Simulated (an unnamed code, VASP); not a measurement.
Two plane-wave programs on TiAl3

```xyz
4
Lattice="-1.8896 1.8896 4.2411 1.8896 -1.8896 4.2411 1.8896 1.8896 -4.2411" Properties=species:S:1:pos:R:3 pbc="T T T"
Ti    0.0000    0.0000    0.0000
Al    0.0000    0.0000    4.2411
Al    0.0000    1.8896    2.1206
Al    1.8896    0.0000    2.1206
```

Alike in both runs: functional LDA; k mesh 12 × 12 × 12; occupations gaussian, width 0.1 eV; no spin polarisation.

The unnamed code relaxed the structure, and its values are those at the end. VASP's run is a single point on that final structure, the one shown.

|  | VASP | unnamed code |
| --- | --- | --- |
| version | VASP 6.6.1 | unnamed code |
| potentials or method | VASP PAW LDA potentials, release 64 (Ti_sv, Al), cutoff 520 eV | scalar-relativistic, plane waves, PAW |
| valence electrons in the cell | 21 | 21 |

|  | VASP | unnamed code | unnamed code less VASP |
| --- | --- | --- | --- |
| gap on the k mesh at the Fermi level (eV) | none | none | - |
| pressure (GPa) | 0.2 | 0.0 | -0.19 |

LDA's correlation is that of Perdew and Zunger in VASP and of Perdew and Wang (1992) in the unnamed code. A gap of «none» marks a metal or a gap that the smearing closes.

Time and hardware:

|  | unnamed code | VASP |
| --- | --- | --- |
| wall time | 14 s | not given |
| run on | 4 threads | 1 core |
| processor | Arm Neoverse V1 | Intel Xeon 6975P-C (Granite Rapids) |
| launch command | `dft run input.yaml --threads 4 --pin off --max-ram 10240MiB --backend cpu --events-out ev --progress --plain --runs-dir out` | `mpirun -np 1 vasp_std > vasp.out` |

Each time is that of a single run on a shared host, so it is rough. The unnamed code's time covers its whole relaxation, of 5 steps. The unnamed code was a development build.
